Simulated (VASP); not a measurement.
Input of a VASP 6.6.1 run:

Contents of POSCAR:

```
PtSe2
1.0
    3.7286604218      0.0000000000      0.0000000000
   -1.8643302109      3.2291146474      0.0000000000
    0.0000000000      0.0000000000      5.2770285205
Pt Se
1 2
Direct
    0.0000000000      0.0000000000      0.0000000000
    0.3333333333      0.6666666667      0.2462224555
    0.6666666667      0.3333333333      0.7537775445
```

Contents of INCAR.step1:

```
SYSTEM = PtSe2
ALGO = Normal
EDIFF = 1E-4
ENCUT = 520
GGA = PE
ISMEAR = -1
LASPH = .True.
LCHARG = .False.
LREAL = .False.
LWAVE = .True.
NBANDS = 18
NELM = 60
PREC = Accurate
SIGMA = 0.02
```

The input INCAR.step2:

```
SYSTEM = PtSe2
ALGO = Normal
BPARAM = 11.95
CPARAM = 0.0093
EDIFF = 1E-6
ENCUT = 520
ISIF = 2
ISMEAR = -1
ISTART = 1
IVDW_NL = 2
LASPH = .True.
LCHARG = .False.
LMIXTAU = .True.
LREAL = .False.
LUSE_VDW = .True.
LWAVE = .False.
METAGGA = R2SCAN
NBANDS = 18
NELM = 60
PREC = Accurate
SIGMA = 0.02
```

The input KPOINTS:

```
k-points
0
Gamma
  12 12 6
  0 0 0
```

Potentials or basis: VASP PAW PBE potentials, release 64 (Pt, Se).

The run is started by

```sh
$ cat potpaw_PBE.64/Pt/POTCAR potpaw_PBE.64/Se/POTCAR > POTCAR
$ cp INCAR.step1 INCAR
$ mpirun -np 1 vasp_std > vasp.out
$ cp INCAR.step2 INCAR
$ mpirun -np 1 vasp_std > vasp.out
```

(1) Predict the pressure.

(2) Predict the band gap on the k mesh.

## Answers

(1) 0.5 GPa.

(2) zero (bands 11 and 12 overlap by 0.07 eV).

Caveat: the PAW data sets were made with another functional, which shifts forces and pressure a little; spin-orbit coupling is left out, which moves the levels of the heavy elements.

The VASP run behind this (3 atoms in its input) took 4.4 min of wall time on one MPI rank of AMD EPYC 9R45 (Zen 5). The host was shared, so the time is rough.
